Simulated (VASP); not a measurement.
# ZnSe (F-43m) in VASP: further runs

Runs on ZnSe. Level: r2SCAN+rVV10. Tasks: single point, relaxation of cell and atoms.

Program: VASP 6.6.1. These are calculated values, not measurements. Logs are shortened: lines on timing, memory, paths and dates and some standing lists are left out, and cuts for length are marked.

## Step 1: The cell of the first run

It takes space group F-43m (No. 216, cubic). Conventional cell: a = 5.650 Å, b = 5.650 Å, c = 5.650 Å, α = 90.00°, β = 90.00°, γ = 90.00°. Within 3.2 Å of Zn (site symmetry -43m) lie 4 Se at 2.45 Å. Within 3.2 Å of Se (site symmetry -43m) lie 4 Zn at 2.45 Å.

## Step 2: Single point, r2SCAN+rVV10

Input file POSCAR:

```
ZnSe
1.0
    0.0000000000      2.8250000000      2.8250000000
    2.8250000000      0.0000000000      2.8250000000
    2.8250000000      2.8250000000      0.0000000000
Zn Se
1 1
Direct
    0.0000000000      0.0000000000      0.0000000000
    0.2500000000      0.2500000000      0.2500000000
```

Input file INCAR.step1:

```
SYSTEM = ZnSe
PREC = Accurate
ENCUT = 550
ISMEAR = 0
SIGMA = 0.1
LREAL = .FALSE.
LASPH = .TRUE.
NELM = 120
NBANDS = 16
GGA = PE
ALGO = Normal
EDIFF = 1E-5
LWAVE = .TRUE.
LCHARG = .FALSE.
GGA_COMPAT = .FALSE.
```

Input file INCAR.step2:

```
SYSTEM = ZnSe
PREC = Accurate
ENCUT = 550
EDIFF = 1E-6
ISMEAR = 0
SIGMA = 0.1
LREAL = .FALSE.
LASPH = .TRUE.
NELM = 120
ALGO = Normal
ISIF = 2
LWAVE = .FALSE.
LCHARG = .FALSE.
METAGGA = R2SCAN
LMIXTAU = .TRUE.
LUSE_VDW = .TRUE.
IVDW_NL = 2
BPARAM = 11.95
CPARAM = 0.0093
NBANDS = 16
ISTART = 1
GGA_COMPAT = .FALSE.
```

Input file KPOINTS:

```
regular mesh
0
G
  6 6 6
  0 0 0
```

Potentials or basis: VASP PAW PBE potentials, release 64 (Zn, Se).

Run with:

```console
> cat potpaw_PBE.64/Zn/POTCAR potpaw_PBE.64/Se/POTCAR > POTCAR
> cp INCAR.step1 INCAR
> mpirun -np 1 vasp_std > vasp.out
> cp INCAR.step2 INCAR
> mpirun -np 1 vasp_std > vasp.out
```

OUTCAR:

```text
SYSTEM = ZnSe
   PREC = Accurate
   ENCUT = 550
   EDIFF = 1E-6
   ISMEAR = 0
   LREAL = .FALSE.
   LASPH = .TRUE.
   NELM = 120
   ISIF = 2
   METAGGA = R2SCAN
   IVDW_NL = 2
   BPARAM = 11.95
   ISTART = 1

 ion  position               nearest neighbor table
   1  0.000  0.000  0.000-   2 2.45   2 2.45   2 2.45   2 2.45
   2  0.250  0.250  0.250-   1 2.45   1 2.45   1 2.45   1 2.45

  LATTYP: Found a face centered cubic cell.
 ALAT       =     5.6500000000

  Lattice vectors:

 A1 = (   0.0000000000,   2.8250000000,   2.8250000000)
 A2 = (   2.8250000000,   0.0000000000,   2.8250000000)
 A3 = (   2.8250000000,   2.8250000000,   0.0000000000)

Analysis of symmetry for initial positions (statically):
=====================================================================
 Subroutine PRICEL returns:
 Original cell was already a primitive cell.

 Routine SETGRP: Setting up the symmetry group for a
 face centered cubic supercell.

 Subroutine GETGRP returns: Found 24 space group operations
 (whereof 24 operations were pure point group operations)
 out of a pool of 48 trial point group operations.

The static configuration has the point symmetry T_d .

Analysis of symmetry for dynamics (positions and initial velocities):
=====================================================================
 Subroutine PRICEL returns:
 Original cell was already a primitive cell.

 Routine SETGRP: Setting up the symmetry group for a
 face centered cubic supercell.

 Subroutine GETGRP returns: Found 24 space group operations
 (whereof 24 operations were pure point group operations)
 out of a pool of 48 trial point group operations.

The dynamic configuration has the point symmetry T_d .

 Subroutine INISYM returns: Found 24 space group operations
 (whereof 24 operations are pure point group operations),
 and found     1 'primitive' translations

----------------------------------------------------------------------------------------

                                     Primitive cell

  volume of cell :      45.0905

  direct lattice vectors                    reciprocal lattice vectors
     0.000000000  2.825000000  2.825000000    -0.176991150  0.176991150  0.176991150
     2.825000000  0.000000000  2.825000000     0.176991150 -0.176991150  0.176991150
     2.825000000  2.825000000  0.000000000     0.176991150  0.176991150 -0.176991150

  length of vectors
     3.995153314  3.995153314  3.995153314     0.306557665  0.306557665  0.306557665

[... 72 lines left out ...]
   LREAL  =      F    real-space projection
   EDIFFG = 0.1E-04   stopping-criterion for IOM
   NSW    =      0    number of steps for IOM
   IBRION =     -1    ionic relax: 0-MD 1-quasi-New 2-CG
   NFREE  =      0    steps in history (QN), initial steepest desc. (CG)
   ISIF   =      2    stress and relaxation
   ISYM   =      2    0-nonsym 1-usesym 2-fastsym
   POTIM  = 0.5000    time-step for ionic-motion
   TEBEG  =    0.0;   TEEND  =   0.0 temperature during run
   PSTRESS=    0.0 pullay stress
   NELECT =      18.0000    total number of electrons
   NUPDOWN=      -1.0000    fix difference up-down
   EMIN   =  10.00;   EMAX   =-10.00  energy-range for DOS
   EFERMI =   0.00;   METHOD = LEGACY
   ISMEAR =     0;   SIGMA  =   0.10  broadening in eV -4-tet -1-fermi 0-gaus
   EFERMI_NEDOS =   21; number of points for ismear=-14 and -15
   IALGO  =     38    algorithm
   IMIX   =      4    mixing-type and parameters
     AMIX     =   0.40;   BMIX     =  1.00
     AMIX_MAG =   1.60;   BMIX_MAG =  1.00
  volume/ion in A,a.u.               =      22.55       152.14
  Fermi-wavevector in a.u.,A,eV,Ry     =   1.205417  2.277907 19.769666  1.453029
  Thomas-Fermi vector in A             =   2.341114
   LORBIT       =      0    0 simple, 1 ext, 2 COOP (PROOUT), +10 PAW based schemes
   METAGGA = R2SCAN    functional components
   LHFCALC =     F    Hartree Fock is set to
   AEXX    =    0.0000 exact exchange contribution
   IVDW_NL    =     2    kernel type
   BPARAM     =11.9500
   IVDW    =     0    specifies the selected vdW correction
   LEPSILON=     F    determine dielectric tensor
   LRPA    =     F    only Hartree local field effects (RPA)
 non-spin polarized calculation
 Gauss-broadening in eV      SIGMA  =   0.10
  energy-cutoff  :      550.00
  volume of cell :       45.09
 maximum number of plane-waves:      1363
 NGX is ok and might be reduce to    32

 number of electron      17.9999987 magnetization

 Free energy of the ion-electron system (eV)
  ---------------------------------------------------
  ext. energy  EPLUGINS =         0.00000000
  ---------------------------------------------------
  free energy    TOTEN  =       -24.37263787 eV

  energy without entropy =      -24.37263787  energy(sigma->0) =      -24.37263787

 E-fermi :   1.7932     XC(G=0): -10.0283

 val. band max:        1.3744428114   @ k =   0.0000   0.0000   0.0000
 cond. band min:       3.2352680499   @ k =   0.0000   0.0000   0.0000
 fundamental gap:      1.8608252386
 Fermi energy:         1.7931941084

 k-point     1 :       0.0000    0.0000    0.0000
  band No.  band energies     occupation
      1     -12.4091      2.00000
      2      -5.3493      2.00000
      3      -5.3493      2.00000
      4      -5.3493      2.00000
      5      -4.9311      2.00000
      6      -4.9311      2.00000
[... 281 lines left out ...]
      3      -5.1111      2.00000
      4      -5.0280      2.00000
      5      -4.9170      2.00000
      6      -4.6554      2.00000
[... 8 lines left out ...]
     15      15.8640      0.00000
     16      16.3575      0.00000

------------------------ aborting loop because EDIFF is reached ----------------------------------------

  FORCE on cell =-STRESS in cart. coord.  units (eV):
  Direction    XX          YY          ZZ          XY          YZ          ZX
  --------------------------------------------------------------------------------------
  -------------------------------------------------------------------------------------
  Total       -0.0254265     -0.0254265     -0.0254265      0.0000000     -0.0000000     -0.0000000
  in kB       -0.9034676     -0.9034676     -0.9034676      0.0000000     -0.0000000     -0.0000000
  external PRESSURE =      -0.9034676 kB  Pullay stress =       0.0000000 kB

 VOLUME and BASIS-vectors are now :
 -----------------------------------------------------------------------------
  energy-cutoff  :      550.00
  volume of cell :       45.09
      direct lattice vectors                 reciprocal lattice vectors
     0.000000000  2.825000000  2.825000000    -0.176991150  0.176991150  0.176991150
     2.825000000  0.000000000  2.825000000     0.176991150 -0.176991150  0.176991150
     2.825000000  2.825000000  0.000000000     0.176991150  0.176991150 -0.176991150

 POSITION                                       TOTAL-FORCE (eV/Angst)
 -----------------------------------------------------------------------------------
      0.00000      0.00000      0.00000         0.000000      0.000000     -0.000000
      1.41250      1.41250      1.41250        -0.000000     -0.000000      0.000000
 -----------------------------------------------------------------------------------
    total drift:                                0.000000      0.000000     -0.000000

  FREE ENERGIE OF THE ION-ELECTRON SYSTEM (eV)
  ---------------------------------------------------
  free  energy   TOTEN  =       -24.3726378748 eV

  energy  without entropy=      -24.3726378748  energy(sigma->0) =      -24.37263787
```

Run time: 2.4 min. Hardware: 1 thread of Intel Xeon 8259CL, shared host; peak memory 0.32 GiB.

Results:

```yaml
Free_energy: -24.3726 eV
Pressure: -0.1 GPa
Band_gap_on_the_k_mesh: 1.86 eV
```

Caveat: the PAW data sets were made with another functional, which shifts forces and pressure a little.

## Step 3: Single point, r2SCAN+rVV10

This run uses another cell than the first one, of 22.43 Å³/atom.

Input file POSCAR:

```
ZnSe
1.0
    0.0000000000      2.8203467514      2.8203467514
    2.8203467514      0.0000000000      2.8203467514
    2.8203467514      2.8203467514      0.0000000000
Zn Se
1 1
Direct
    0.0000000000      0.0000000000      0.0000000000
    0.2500000000      0.2500000000      0.2500000000
```

Input file INCAR.step1:

```
SYSTEM = ZnSe
PREC = Accurate
ENCUT = 550
ISMEAR = 0
SIGMA = 0.02
LREAL = .False.
LASPH = .True.
NELM = 120
NBANDS = 16
GGA = PE
ALGO = Normal
EDIFF = 1E-5
LWAVE = .True.
LCHARG = .False.
GGA_COMPAT = .False.
```

Input file INCAR.step2:

```
SYSTEM = ZnSe
PREC = Accurate
ENCUT = 550
EDIFF = 1E-6
ISMEAR = 0
SIGMA = 0.02
LREAL = .False.
LASPH = .True.
NELM = 120
ALGO = Normal
ISIF = 2
LWAVE = .False.
LCHARG = .False.
METAGGA = R2SCAN
LMIXTAU = .True.
LUSE_VDW = .True.
IVDW_NL = 2
BPARAM = 11.95
CPARAM = 0.0093
NBANDS = 16
ISTART = 1
GGA_COMPAT = .False.
```

Input file KPOINTS:

```
regular mesh
0
Gamma
  8 8 8
  0 0 0
```

Potentials or basis: VASP PAW PBE potentials, release 64 (Zn, Se).

Run with:

```console
> cat potpaw_PBE.64/Zn/POTCAR potpaw_PBE.64/Se/POTCAR > POTCAR
> cp INCAR.step1 INCAR
> mpirun -np 1 vasp_std > vasp.out
> cp INCAR.step2 INCAR
> mpirun -np 1 vasp_std > vasp.out
```

Wall time 2.9 min (1 thread of Intel Xeon 8259CL, shared host); peak memory 0.33 GiB.

Results (log left out):

| Quantity | Value |
| --- | --- |
| Free energy | -24.3768 eV |
| Pressure | 0.2 GPa |
| Band gap on the k mesh | 1.88 eV |

Levels at points of the mesh, in eV from the valence-band top:
```tsv
k point	band 7	band 8	band 9	band 10	band 11	band 12
(0.00, 0.00, 0.00)	0.00	0.00	0.00	1.88	6.29	6.29
(0.50, 0.00, 0.00)	-5.42	-0.91	-0.91	3.04	6.83	6.83
(0.50, 0.50, 0.00)	-4.86	-2.29	-2.29	3.23	3.83	11.56
```

Caveat: the PAW data sets were made with another functional, which shifts forces and pressure a little.

(Part 1 of 2 ends here.)
